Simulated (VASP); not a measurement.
LiTaO2:

```
Li Ta O
1.0
     3.14652    0.00000    0.00000
     0.00000    3.14652    0.00000
     0.00000    0.00000    8.48967
Li Ta O
2 2 4
Cartesian
  1.5733 1.5733 4.2448
  0.0000 0.0000 4.2448
  1.5733 0.0000 6.9269
  0.0000 1.5733 1.5628
  1.5733 0.0000 5.0541
  0.0000 1.5733 3.4355
  0.0000 1.5733 7.0036
  1.5733 0.0000 1.4860
```

The cell was generated, and may not be a known phase.

* Program: VASP 6.6.1
* Task: relaxation of cell and atoms
* Functional: PBE
* Potentials or basis: VASP PAW PBE potentials, release 64 (Li_sv, Ta_pv, O)
* Cutoff: 750 eV
* k mesh: 6 × 6 × 2
* Occupations: gaussian, width 0.1 eV
* Spin: no spin polarisation

At the start: pressure 4.1 GPa; volume 10.51 Å³/atom.

Q: Where does the relaxation end?

A: Over 27 steps the energy falls by 260.3 meV/atom and the volume is 9.87 Å³/atom (-6.1 %); space group P4/nmm (No. 129, to 0.1 Å) before and after.

Step by step:
```
step  energy change (eV)  largest force (eV/Å)  pressure (GPa)  volume (Å³)
   1              0.0000                3.6816            4.11        84.05
   2             -0.5455                4.2228          -13.48        87.35
   3             -0.5968                3.7888          -10.34        86.57
   4             -1.1918                3.0514          -10.73        85.27
   5             -1.6881                2.6538           -8.24        81.44
   6             -1.8172                1.5589          -10.34        82.92
   7             -1.8320                1.5504          -10.02        82.58
   8             -1.9805                1.5303            1.89        79.27
   9             -2.0120                0.4955           -1.95        80.19
  10             -2.0301                0.2940           -0.75        79.47
  11             -2.0379                0.2015            0.88        78.57
  12             -2.0465                0.1645            1.10        78.50
  13             -2.0518                0.2357            1.53        78.40
  14             -2.0564                0.1779           -0.15        78.85
  15             -2.0564                0.1745           -0.07        78.83
  16             -2.0589                0.1632           -0.35        78.99
  17             -2.0633                0.1471           -1.18        79.46
  18             -2.0654                0.1442           -1.15        79.44
  19             -2.0713                0.1321           -1.03        79.38
  20             -2.0794                0.0929           -0.70        79.24
  21             -2.0693                0.1590            0.43        78.97
  22             -2.0803                0.0571           -0.48        79.18
  23             -2.0814                0.0492           -0.06        79.01
  24             -2.0816                0.0658            0.30        78.87
  25             -2.0819                0.0659            0.00        78.92
  26             -2.0819                0.0462            0.06        78.91
  27             -2.0820                0.0165           -0.02        78.95
```

Final structure:
```yaml
crystal:
  lattice:
    - [3.10529, 0.00000, 0.00000]
    - [0.00000, 3.10529, 0.00000]
    - [0.00000, 0.00000, 8.18768]
  atoms:
    - { symbol: Li, position: [0.50000, 0.50000, 0.50000] }
    - { symbol: Li, position: [0.00000, 0.00000, 0.50000] }
    - { symbol: Ta, position: [0.50000, 0.00000, 0.86335] }
    - { symbol: Ta, position: [0.00000, 0.50000, 0.13665] }
    - { symbol: O, position: [0.50000, 0.00000, 0.62828] }
    - { symbol: O, position: [0.00000, 0.50000, 0.37172] }
    - { symbol: O, position: [0.00000, 0.50000, 0.82725] }
    - { symbol: O, position: [0.50000, 0.00000, 0.17275] }
```

Caveat: the k points lie up to 0.38 Å⁻¹ apart in the final cell, too coarse for converged energies and pressures of a metal.

Time and hardware: the PBE cell relaxation behind this (8 atoms in its input) took 35 min (wall time) on one MPI rank of virtual AMD Turin. The command was `mpirun -np 1 vasp_std > vasp.out`. The host was shared with other jobs, which can slow a run.
